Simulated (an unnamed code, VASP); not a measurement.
# One calculation of MgF2, two programs

```xyz
6
Lattice="4.5596 0.0000 0.0000 0.0000 4.5596 0.0000 0.0000 0.0000 2.9756" Properties=species:S:1:pos:R:3 pbc="T T T"
Mg    0.0000    0.0000    0.0000
Mg    2.2798    2.2798    1.4878
F     1.3807    1.3807    0.0000
F     0.8992    3.6605    1.4878
F     3.1790    3.1790    0.0000
F     3.6605    0.8992    1.4878
```

Alike in both runs: task relaxation of the atoms; functional PBE; k mesh 4 × 4 × 6; occupations gaussian, width 0.0242 eV; non-collinear spin, spin-orbit coupling.

```csv
,VASP,unnamed code
version,VASP 6.6.1,unnamed code
potentials or method,"VASP PAW PBE potentials, release 64 (Mg, F), cutoff 520 eV",PAW plane waves
valence electrons in the cell,32,48
```

```csv
,VASP,unnamed code,unnamed code less VASP
net moment per atom (μB),0.00,0.00,0.000
```

VASP's potentials hold 32 valence electrons a cell and the unnamed code's 48, so a difference there can come from the potentials and not from the codes. The unnamed code's warnings: stress scf threshold loose.

Time and hardware:

- unnamed code: 34 s of wall time on 2 threads of an Arm Neoverse V2, started by `dft run input.yaml --threads 2 --pin off --max-ram 3584MiB --backend cpu --events-out ev --progress --plain --runs-dir out`.

Each run was timed once on a host shared with other jobs, which can slow it. The unnamed code's time covers its whole relaxation, of 3 steps. The unnamed code was a development build.
